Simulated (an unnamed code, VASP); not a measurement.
## P in VASP and in the unnamed code

```
P
1.0
     3.43856    0.00000    0.00000
     0.00000   36.42724    0.00000
     0.00000    0.00000    4.84475
P
4
Direct
  0.00000 0.97202 0.59957
  0.00000 0.02798 0.40043
  0.50000 0.02798 0.09957
  0.50000 0.97202 0.90043
```

Change from the starting cell: equal strain along all axes, cell held, atoms relaxed: +4.5 %.

Alike in both runs: functional r2SCAN; k mesh 8 × 1 × 6; occupations gaussian, width 0.02 eV; no spin polarisation.

The unnamed code relaxed the structure, and its values are those at the end. VASP's run is a single point on that final structure, the one shown.

|  | VASP | unnamed code |
| --- | --- | --- |
| version | VASP 6.6.1 | unnamed code |
| potentials or method | VASP PAW PBE potentials, release 64 (P) | scalar-relativistic, plane waves, PAW |
| plane-wave cutoff (eV) | 520 | 500 |
| valence electrons in the cell | 20 | 20 |

VASP gave:

```
gap on the k mesh at the Fermi level (eV) : 1.31
least direct gap on the mesh (eV)         : 1.31
rms of the force components (eV/Å)        : 0.044
```

Q: Which values does the unnamed code return?

A: gap on the k mesh at the Fermi level (eV): 1.27; least direct gap on the mesh (eV): 1.27; rms of the force components (eV/Å): 0.001.

VASP's potentials were made for PBE, not for r2SCAN. The functional is the same, so the differences come from potentials, cutoffs and numerics. The unnamed code's warnings: stress scf threshold loose.

Cost of the runs:

|  | VASP | unnamed code |
| --- | --- | --- |
| wall time | not given | 110 s |
| run on | 1 core | 1 thread |
| processor | Intel Xeon 8259CL | Arm Neoverse V2 |
| launch command | `mpirun -np 1 vasp_std > vasp.out` | `dft run input.yaml --threads 1 --pin off --max-ram 2560MiB --backend cpu --events-out ev --progress --plain --runs-dir out` |

Each run was timed once on a host shared with other jobs, which can slow it. The unnamed code's time covers its whole relaxation, of 4 steps. The unnamed code was a development build. These times show the scale of the cost.
